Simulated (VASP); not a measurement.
**Mn: single point with PBE**

Crystal: Mn.

```
Mn
1.0
    -1.37309    1.37309    1.37309
     1.37309   -1.37309    1.37309
     1.37309    1.37309   -1.37309
Mn
1
Direct
  0.00000 0.00000 0.00000
```

This isn't the form of Mn at room conditions, which is a 58-atom cubic cell.

* Program: VASP 6.6.1
* Task: single point
* Functional: PBE
* Potentials or basis: VASP PAW PBE potentials, release 64 (Mn_pv)
* Cutoff: 520 eV
* k mesh: 55 × 55 × 55
* Occupations: fermi-dirac, width 0.0612256 eV
* Spin: no spin polarisation
* Dipole correction: no
* Further INCAR settings: ALGO = Normal; EDIFF = 1e-07; NBANDS = 12

```yaml
Pressure: 12.2 GPa
Band_gap_on_the_k_mesh: zero (an odd number of electrons rules out a gap without spin polarisation)
```

Levels at points of the mesh, in eV from the Fermi level:
```csv
k point,band 4,band 5,band 6,band 7,band 8,band 9
"(0.00, 0.00, 0.00)",-8.84,-1.69,-1.69,-1.69,0.35,0.35
```

Wall time 5.6 min on 1 thread of Intel Xeon 8259CL, on a shared host, peak memory 0.61 GiB.

Caveat: the cell stands under pressure; the run has no spin polarisation. Spin polarisation is off, so any magnetic state and its effect on volume and gap are missing.
